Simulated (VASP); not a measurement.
Crystal: Nb.

```xyz
1
Lattice="0.0000 2.1150 2.1150 2.1150 0.0000 2.1150 2.1150 2.1150 0.0000" Properties=species:S:1:pos:R:3 pbc="T T T"
Nb    0.0000    0.0000    0.0000
```

This isn't the form of Nb at room conditions, which is bcc.

Base run:

```yaml
Program: VASP 6.6.1
Functional: LDA
Potentials_or_basis: VASP PAW LDA potentials, release 64 (Nb_sv)
Cutoff: 500 eV
k_mesh: 13 × 13 × 13
Occupations: fermi-dirac, width 0.05 eV
Spin: collinear spin
Starting_moments: "[0.2] μB"
Fixed_moment: 0.2 μB
```

Its results: pressure -10.5 GPa; site moments Nb +0.13 μB.

**Question.** The run is repeated on the same cell with these changes: fixed moment from 0.2 μB to 0.75 μB; moments at the start from [0.2] to [0.75]. What comes out?

**Answer.** Pressure -9.8 GPa; site moments Nb +0.49 μB.

Caveats: the cell stands under tension; the total moment is fixed, so each spin has its own Fermi level and the state may be an excited one.

Cost: of two timed runs behind this (LDA single point), the shorter took 22 s of wall time and the longer 42 s, on one MPI rank of Intel Xeon 8481C. Launch command: `mpirun -np 1 vasp_std > vasp.out`. The hosts were shared with other jobs.
